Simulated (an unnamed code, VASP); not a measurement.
## Al2O3: VASP beside the unnamed code

Contents of INCAR:

```
  PREC = Accurate
  ENCUT = 520
  EDIFF = 1E-6
  ISMEAR = 0
  SIGMA = 0.05
  LREAL = F
  LASPH = T
  NELM = 60
  ALGO = Normal
  ISIF = 2
  LWAVE = F
  LCHARG = F
  GGA = PE
  NBANDS = 35
```

KPOINTS

```
regular mesh
0
Gamma
  6 4 8
```

Contents of POSCAR:

```
Al2O3
1.0
    4.7121766311      0.0000000000      0.0000000000
    0.0000000000      9.7035371733      0.0000000000
    0.0000000000      0.0000000000      3.0257116887
Al O
4 6
Direct
    0.4448157046      0.3286006578      0.5000000000
    0.5551842954      0.6713993422      0.5000000000
    0.9448157046      0.1713993422      0.0000000000
    0.0551842954      0.8286006578      0.0000000000
    0.7722242025      0.2304731514      0.5000000000
    0.0000000000      0.0000000000      0.0000000000
    0.7277757975      0.7304731514      0.0000000000
    0.2722242025      0.2695268486      0.0000000000
    0.2277757975      0.7695268486      0.5000000000
    0.5000000000      0.5000000000      0.5000000000
```

Input for the unnamed code:

```yaml
crystal:
  lattice:
    - [4.7121766311, 0.0, 0.0]
    - [0.0, 9.7035371733, 0.0]
    - [0.0, 0.0, 3.0257116887]
  atoms:
    - { symbol: Al, position: [0.4448157046, 0.3286006578, 0.5] }
    - { symbol: Al, position: [0.5551842954, 0.6713993422, 0.5] }
    - { symbol: Al, position: [0.9448157046, 0.1713993422, 0.0] }
    - { symbol: Al, position: [0.0551842954, 0.8286006578, 0.0] }
    - { symbol: O, position: [0.7722242025, 0.2304731514, 0.5] }
    - { symbol: O, position: [0.0, 0.0, 0.0] }
    - { symbol: O, position: [0.7277757975, 0.7304731514, 0.0] }
    - { symbol: O, position: [0.2722242025, 0.2695268486, 0.0] }
    - { symbol: O, position: [0.2277757975, 0.7695268486, 0.5] }
    - { symbol: O, position: [0.5, 0.5, 0.5] }
basis:
  ecutwfc: 420
kpoints:
  mp_grid: { grid: [6, 4, 8] }
hamiltonian:
  xc: pbe
scf:
  occupations: { method: gaussian, width: 0.05 }
output:
  forces: true
  stress: true
  eigenvalues: true
```

Change from the starting cell: mode 4 (53.0 1/cm) frozen in, largest displacement +0.090 Å.

Alike in both runs: task single point; functional PBE; k mesh 6 × 4 × 8; occupations gaussian, width 0.05 eV; no spin polarisation.

|  | VASP | unnamed code |
| --- | --- | --- |
| version | VASP 6.6.1 | unnamed code |
| potentials or method | VASP PAW PBE potentials, release 64 (Al, O) | scalar-relativistic, plane waves, PAW |
| plane-wave cutoff (eV) | 520 | 420 |
| valence electrons in the cell | 48 | 48 |

VASP gave:

```
gap on the k mesh at the Fermi level (eV)                     : 3.42
least direct gap on the mesh (eV)                             : 3.42
pressure (GPa)                                                : 0.6
traceless stress, the component that is largest in VASP (GPa) : -0.16
rms of the force components (eV/Å)                            : 0.007
```

Task: Which values does the unnamed code return?

Result: gap on the k mesh at the Fermi level (eV): 3.44; least direct gap on the mesh (eV): 3.44; pressure (GPa): 0.6; traceless stress, the component that is largest in VASP (GPa): -0.06; rms of the force components (eV/Å): 0.012.

Atom by atom the forces differ by 0.009 eV/Å (rms over components). The functional is the same, so the differences come from potentials, cutoffs and numerics.

How long it took:

|  | VASP | unnamed code |
| --- | --- | --- |
| wall time | not given | 24 s |
| run on | 1 core | 2 threads |
| processor | Intel Xeon 8259CL | Intel Xeon at 2.5 GHz (Skylake/Cascade Lake) |
| launch command | `mpirun -np 1 vasp_std > vasp.out` | `dft run input.yaml --threads 2 --pin off --max-ram 5120MiB --backend cpu --events-out ev --progress --plain --runs-dir out` |

Each run was timed once on a shared host, so it is rough. A time includes anything else that the run computed. The unnamed code was a development build. These times show the scale of the cost.
